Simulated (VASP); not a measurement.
# ZrSnSe4 (an interface model) in VASP: single point with PBE+D3(BJ)

Aim: the single point of ZrSnSe4 (an interface model) with PBE+D3(BJ).

Everything below comes from runs of VASP 6.6.1. Logs are shortened: lines on timing, memory, paths and dates and some standing lists are left out, and cuts for length are marked.

## (1) The cell of the first run

The cell holds layers of an interface, 6 atoms: a = 3.789 Å, b = 3.789 Å, c = 24.540 Å, α = 90.00°, β = 90.00°, γ = 120.00°.

## (2) Single point, PBE+D3(BJ)

INCAR

```
SYSTEM = ZrSnSe4
PREC     = Accurate       ! precision mode
ENCUT    = 400            ! plane-wave cutoff, eV
EDIFF    = 1E-6           ! SCF threshold, eV
ISMEAR   = 0              ! smearing method
SIGMA    = 0.04           ! smearing width, eV
LREAL    = .False.        ! projectors in reciprocal space
LASPH    = .True.         ! aspherical terms in the spheres
NELM     = 120            ! most SCF steps
ALGO     = Normal         ! electronic algorithm
ISIF     = 2              ! what is computed and relaxed
LWAVE    = .False.        ! write WAVECAR
LCHARG   = .False.        ! write CHGCAR
LDIPOL   = .True.       
IDIPOL   = 3            
DIPOL    = 0.5 0.5 0.500
GGA      = PE             ! functional
IVDW     = 12             ! dispersion correction
NBANDS   = 34             ! bands
GGA_COMPAT= .False.      
NELMDL   = -8
```

KPOINTS

```
Automatic mesh
0
Gamma
  12 12 1
  0 0 0
```

POSCAR

```
ZrSnSe4
1.0
    3.7891930090      0.0000000000      0.0000000000
   -1.8945965045      3.2815374056      0.0000000000
    0.0000000000      0.0000000000     24.5400000000
Se Sn Zr
4 1 1
Direct
    0.3333333333      0.6666666667      0.2974690534
    0.6666666667      0.3333333333      0.4289585160
    0.6666666667      0.3333333333      0.5729982188
    0.3333333333      0.6666666667      0.7014618941
    0.0000000000      0.0000000000      0.3631764197
    0.0000000000      0.0000000000      0.6371583918
```

Potentials or basis: VASP PAW PBE potentials, release 64 (Se, Sn_d, Zr_sv).

Started as:

```sh
cat potpaw_PBE.64/Se/POTCAR potpaw_PBE.64/Sn_d/POTCAR potpaw_PBE.64/Zr_sv/POTCAR > POTCAR
mpirun -np 1 vasp_std > vasp.out
```

OUTCAR:

```text
SYSTEM = ZrSnSe4
   PREC = Accurate
   ENCUT = 400
   EDIFF = 1E-6
   ISMEAR = 0
   LREAL = .False.
   LASPH = .True.
   NELM = 120
   ISIF = 2
   GGA = PE
   IVDW = 12
   NELMDL = -8
 IVDW          = 12

 ion  position               nearest neighbor table
   1  0.333  0.667  0.297-   5 2.72   5 2.72   5 2.72
   2  0.667  0.333  0.429-   5 2.72   5 2.72   5 2.72
   3  0.667  0.333  0.573-   6 2.70   6 2.70   6 2.70
   4  0.333  0.667  0.701-   6 2.70   6 2.70   6 2.70
   5  0.000  0.000  0.363-   1 2.72   1 2.72   1 2.72   2 2.72   2 2.72   2 2.72
   6  0.000  0.000  0.637-   3 2.70   3 2.70   3 2.70   4 2.70   4 2.70   4 2.70

  LATTYP: Found a hexagonal cell.
 ALAT       =     3.7891930090
 C/A-ratio  =     6.4763130149

  Lattice vectors:

 A1 = (   3.7891930090,   0.0000000000,   0.0000000000)
 A2 = (  -1.8945965045,   3.2815374056,   0.0000000000)
 A3 = (   0.0000000000,   0.0000000000,  24.5400000000)

Analysis of symmetry for initial positions (statically):
=====================================================================
 Subroutine PRICEL returns:
 Original cell was already a primitive cell.

 Routine SETGRP: Setting up the symmetry group for a
 hexagonal supercell.

 Subroutine GETGRP returns: Found  6 space group operations
 (whereof  6 operations were pure point group operations)
 out of a pool of 24 trial point group operations.

The static configuration has the point symmetry C_3v.

Analysis of symmetry for dynamics (positions and initial velocities):
=====================================================================
 Subroutine PRICEL returns:
 Original cell was already a primitive cell.

 Routine SETGRP: Setting up the symmetry group for a
 hexagonal supercell.

 Subroutine GETGRP returns: Found  6 space group operations
 (whereof  6 operations were pure point group operations)
 out of a pool of 24 trial point group operations.

The dynamic configuration has the point symmetry C_3v.

 Subroutine INISYM returns: Found  6 space group operations
 (whereof  6 operations are pure point group operations),
 and found     1 'primitive' translations

----------------------------------------------------------------------------------------

                                     Primitive cell

  volume of cell :     305.1397

  direct lattice vectors                    reciprocal lattice vectors
     3.789193009  0.000000000  0.000000000     0.263908436  0.152367606  0.000000000
    -1.894596504  3.281537406  0.000000000     0.000000000  0.304735213  0.000000000
     0.000000000  0.000000000 24.540000000     0.000000000  0.000000000  0.040749796

  length of vectors
     3.789193009  3.789193009 24.540000000     0.304735213  0.304735213  0.040749796

  position of ions in fractional coordinates (direct lattice)
     0.333333333  0.666666667  0.297469053
     0.666666667  0.333333333  0.428958516
     0.666666667  0.333333333  0.572998219
     0.333333333  0.666666667  0.701461894
     0.000000000  0.000000000  0.363176420
     0.000000000  0.000000000  0.637158392

  ion indices of the primitive-cell ions
   primitive index   ion index
                 1           1
                 2           2
                 3           3
                 4           4
                 5           5
                 6           6

----------------------------------------------------------------------------------------

 KPOINTS: Automatic mesh

Automatic generation of k-mesh.
 Grid dimensions read from file:
 generate k-points for:   12   12    1

 Generating k-lattice:

  Cartesian coordinates                     Fractional coordinates (reciprocal lattice)
     0.021992370  0.012697301  0.000000000     0.083333333  0.000000000  0.000000000
     0.000000000  0.025394601  0.000000000     0.000000000  0.083333333  0.000000000
     0.000000000  0.000000000  0.040749796     0.000000000  0.000000000  1.000000000

  Length of vectors
     0.025394601  0.025394601  0.040749796

  Shift w.r.t. Gamma in fractional coordinates (k-lattice)
     0.000000000  0.000000000  0.000000000

 Subroutine IBZKPT returns following result:
 ===========================================

 Found     19 irreducible k-points:

 Following reciprocal coordinates:
            Coordinates               Weight
  0.000000  0.000000  0.000000      1.000000
  0.083333  0.000000  0.000000      6.000000
  0.166667  0.000000  0.000000      6.000000
  0.250000  0.000000  0.000000      6.000000
  0.333333  0.000000  0.000000      6.000000
  0.416667  0.000000  0.000000      6.000000
[... 11 lines left out ...]
  0.333333  0.250000  0.000000     12.000000
  0.333333  0.333333  0.000000      2.000000
   k-points           NKPTS =     19   k-points in BZ     NKDIM =     19   number of bands    NBANDS=     34
   number of dos      NEDOS =    301   number of ions     NIONS =      6
   total plane-waves  NPLWV = 125440
   dimension x,y,z NGX =    28 NGY =   28 NGZ =  160
   dimension x,y,z NGXF=    56 NGYF=   56 NGZF=  320
   ions per type =               4   1   1
   NGX,Y,Z   is equivalent  to a cutoff of  12.28, 12.28, 10.84 a.u.
   NGXF,Y,Z  is equivalent  to a cutoff of  24.57, 24.57, 21.68 a.u.
 SYSTEM =  ZrSnSe4
   PREC   = accura    normal or accurate (medium, high low for compatibility)
   ISTART =      0    job   : 0-new  1-cont  2-samecut
   ICHARG =      2    charge: 1-file 2-atom 10-const
   ISPIN  =      1    spin polarized calculation?
   LNONCOLLINEAR =      F non collinear calculations
   LSORBIT =      F    spin-orbit coupling
   LASPH  =      T    aspherical Exc in radial PAW
   ENCUT  =  400.0 eV  29.40 Ry    5.42 a.u.   6.18  6.18 40.02*2*pi/ulx,y,z
   NELM   =    120;   NELMIN=  2; NELMDL= -8     # of ELM steps
   EDIFF  = 0.1E-05   stopping-criterion for ELM
   LREAL  =      F    real-space projection
   EDIFFG = 0.1E-04   stopping-criterion for IOM
   NSW    =      0    number of steps for IOM
   IBRION =     -1    ionic relax: 0-MD 1-quasi-New 2-CG
   NFREE  =      0    steps in history (QN), initial steepest desc. (CG)
   ISIF   =      2    stress and relaxation
   ISYM   =      2    0-nonsym 1-usesym 2-fastsym
   POTIM  = 0.5000    time-step for ionic-motion
   TEBEG  =    0.0;   TEEND  =   0.0 temperature during run
   PSTRESS=    0.0 pullay stress
   NELECT =      50.0000    total number of electrons
   NUPDOWN=      -1.0000    fix difference up-down
   EMIN   =  10.00;   EMAX   =-10.00  energy-range for DOS
   EFERMI =   0.00;   METHOD = LEGACY
   ISMEAR =     0;   SIGMA  =   0.04  broadening in eV -4-tet -1-fermi 0-gaus
   EFERMI_NEDOS =   21; number of points for ismear=-14 and -15
   IALGO  =     38    algorithm
   IMIX   =      4    mixing-type and parameters
     AMIX     =   0.40;   BMIX     =  1.00
     AMIX_MAG =   1.60;   BMIX_MAG =  1.00
  volume/ion in A,a.u.               =      50.86       343.20
  Fermi-wavevector in a.u.,A,eV,Ry     =   0.895843  1.692898 10.919150  0.802535
  Thomas-Fermi vector in A             =   2.018226
   LORBIT       =      0    0 simple, 1 ext, 2 COOP (PROOUT), +10 PAW based schemes
   GGA     = PE    functional components
   LHFCALC =     F    Hartree Fock is set to
   AEXX    =    0.0000 exact exchange contribution
   IVDW    =    12    specifies the selected vdW correction
   LEPSILON=     F    determine dielectric tensor
   LRPA    =     F    only Hartree local field effects (RPA)
 non-spin polarized calculation
 Gauss-broadening in eV      SIGMA  =   0.04
  energy-cutoff  :      400.00
  volume of cell :      305.14
 maximum number of plane-waves:      5568
 NGX is ok and might be reduce to    28
   NGX = 13   NGY = 13   NGZ = 81

 dipolmoment           0.000000      0.000000     -0.000360 electrons x Angstroem

 number of electron      50.0000001 magnetization

 dipolmoment           0.000000      0.000000      0.006502 electrons x Angstroem

 Free energy of the ion-electron system (eV)
  ---------------------------------------------------
  ext. energy  EPLUGINS =         0.00000000
  ---------------------------------------------------
  free energy    TOTEN  =       -31.39882781 eV

  energy without entropy =      -31.39882781  energy(sigma->0) =      -31.39882781

 E-fermi :  -0.3955     XC(G=0):  -5.2671

 val. band max:       -0.5588638345   @ k =   0.0000   0.0000   0.0000
 cond. band min:      -0.2322296617   @ k =   0.5000   0.0000   0.0000
 fundamental gap:      0.3266341728
 Fermi energy:        -0.3955257987

 k-point     1 :       0.0000    0.0000    0.0000
  band No.  band energies     occupation
      1     -49.9730      2.00000
      2     -28.0157      2.00000
      3     -27.9059      2.00000
      4     -27.9059      2.00000
      5     -22.1219      2.00000
      6     -22.1219      2.00000
[... 26 lines left out ...]
     33       3.9801      0.00000
     34       4.0604      0.00000

 k-point     2 :       0.0833    0.0000    0.0000
  band No.  band energies     occupation
      1     -49.9721      2.00000
      2     -28.0128      2.00000
      3     -27.9184      2.00000
      4     -27.9086      2.00000
      5     -22.1244      2.00000
      6     -22.1188      2.00000
[... 26 lines left out ...]
     33       3.8734      0.00000
     34       3.9636      0.00000

 k-point     3 :       0.1667    0.0000    0.0000
  band No.  band energies     occupation
      1     -49.9699      2.00000
      2     -28.0049      2.00000
      3     -27.9522      2.00000
      4     -27.9159      2.00000
      5     -22.1322      2.00000
      6     -22.1110      2.00000
[... 26 lines left out ...]
     33       4.1164      0.00000
     34       4.2961      0.00000
[... 519 lines left out ...]
 k-point    18 :       0.3333    0.2500    0.0000
  band No.  band energies     occupation
      1     -49.9597      2.00000
      2     -28.0544      2.00000
      3     -28.0009      2.00000
      4     -27.9680      2.00000
      5     -22.1464      2.00000
      6     -22.1183      2.00000
[... 26 lines left out ...]
     33       4.5630      0.00000
     34       5.3769      0.00000

 k-point    19 :       0.3333    0.3333    0.0000
  band No.  band energies     occupation
      1     -49.9593      2.00000
      2     -28.0315      2.00000
      3     -28.0312      2.00000
      4     -27.9668      2.00000
      5     -22.1328      2.00000
      6     -22.1327      2.00000
[... 26 lines left out ...]
     33       4.3266      0.00000
     34       5.5614      0.00000

------------------------ aborting loop because EDIFF is reached ----------------------------------------

 vacuum level on the upper side and lower side of the slab       (xc-potential included)         0.032        -0.137

 Edisp (eV)   -1.80241

 E8    (eV) :    -0.8245

  FORCE on cell =-STRESS in cart. coord.  units (eV):
  Direction    XX          YY          ZZ          XY          YZ          ZX
  --------------------------------------------------------------------------------------
  -------------------------------------------------------------------------------------
  Total      -0.11791    -0.11791     0.01394    -0.00000     0.00000     0.00000
  in kB      -0.61908    -0.61908     0.07319    -0.00000     0.00000     0.00000
  external pressure =       -0.39 kB  Pullay stress =        0.00 kB

 VOLUME and BASIS-vectors are now :
 -----------------------------------------------------------------------------
  energy-cutoff  :      400.00
  volume of cell :      305.14
      direct lattice vectors                 reciprocal lattice vectors
     3.789193009  0.000000000  0.000000000     0.263908436  0.152367606  0.000000000
    -1.894596504  3.281537406  0.000000000     0.000000000  0.304735213  0.000000000
     0.000000000  0.000000000 24.540000000     0.000000000  0.000000000  0.040749796

 POSITION                                       TOTAL-FORCE (eV/Angst)
 -----------------------------------------------------------------------------------
     -0.00000      2.18769      7.29989        -0.000000     -0.000000     -0.015321
      1.89460      1.09385     10.52664         0.000000      0.000000      0.016399
      1.89460      1.09385     14.06138         0.000000     -0.000000     -0.018400
     -0.00000      2.18769     17.21387        -0.000000     -0.000000      0.016795
      0.00000      0.00000      8.91235         0.000000     -0.000000     -0.001538
      0.00000      0.00000     15.63587        -0.000000     -0.000000      0.002065
 -----------------------------------------------------------------------------------
    total drift:                               -0.000000     -0.000000     -0.001748

  FREE ENERGIE OF THE ION-ELECTRON SYSTEM (eV)
  ---------------------------------------------------
  free  energy   TOTEN  =       -33.2012396016 eV

  energy  without entropy=      -33.2012396015  energy(sigma->0) =      -33.20123960

 vacuum level on the upper side and lower side of the slab         5.056         4.926
```

It took 4.7 min on 1 thread of Intel Xeon (Emerald Rapids), shared host; peak memory 0.42 GiB.

What came out:

* Free energy: -33.2012 eV
* Largest force: 0.018 eV/Å
* Band gap on the k mesh: 0.33 eV (least direct gap 1.06 eV)
* Dispersion energy per atom: -0.300 eV

Forces in eV/Å, atoms in the order of the input:
```
Se   0.000  0.000 -0.015
Se   0.000  0.000  0.016
Se   0.000  0.000 -0.018
Se   0.000  0.000  0.017
Sn   0.000  0.000 -0.002
Zr   0.000  0.000  0.002
```

Caveat: semilocal functionals underestimate gaps, and a narrow one can read as zero; spin-orbit coupling is left out, which moves the levels of the heavy elements.
